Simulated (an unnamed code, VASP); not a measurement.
**C: VASP beside the unnamed code**

```
C
1.0
     0.00000    2.30078    2.32649
     1.88128    0.00000    2.32649
     1.88128    2.30078    0.00000
C
3
Direct
  0.25000 0.25000 0.25000
  0.75000 0.75000 0.75000
  0.50000 0.50000 0.50000
```

Alike in both runs: task relaxation of cell and atoms; functional PBE; k mesh 8 × 8 × 8; occupations gaussian, width 0.1 eV; no spin polarisation.

```csv
,VASP,unnamed code
version,VASP 6.6.1,unnamed code
potentials or method,"VASP PAW PBE potentials, release 64 (C), cutoff 600 eV","scalar-relativistic, plane waves, PAW"
valence electrons in the cell,12,12
```

```tsv
	VASP	unnamed code	unnamed code less VASP
gap on the k mesh at the Fermi level, each at its own relaxed structure (eV)	none	none	-
relaxed volume (Å³/atom)	8.39	8.95	+0.554
relaxed cell length with the largest relative difference (Å)	4.383	4.530	+0.1467
```

A gap of «none» marks a metal or a gap that the smearing closes. One of these differences is far larger than is usual between the two programs; its cause wasn't traced.

Noted on VASP's run: the volume moved by over 15 %.

How long it took:

- unnamed code: 77 s of wall time on 1 thread of an Arm Neoverse N1, started by `dft run input.yaml --threads 1 --pin off --max-ram 2560MiB --backend cpu --events-out ev --progress --plain --runs-dir out`.

Each time is that of a single run on a host shared with other jobs, which can slow it. The unnamed code's time covers its whole relaxation, of 28 steps. The unnamed code was a development build.
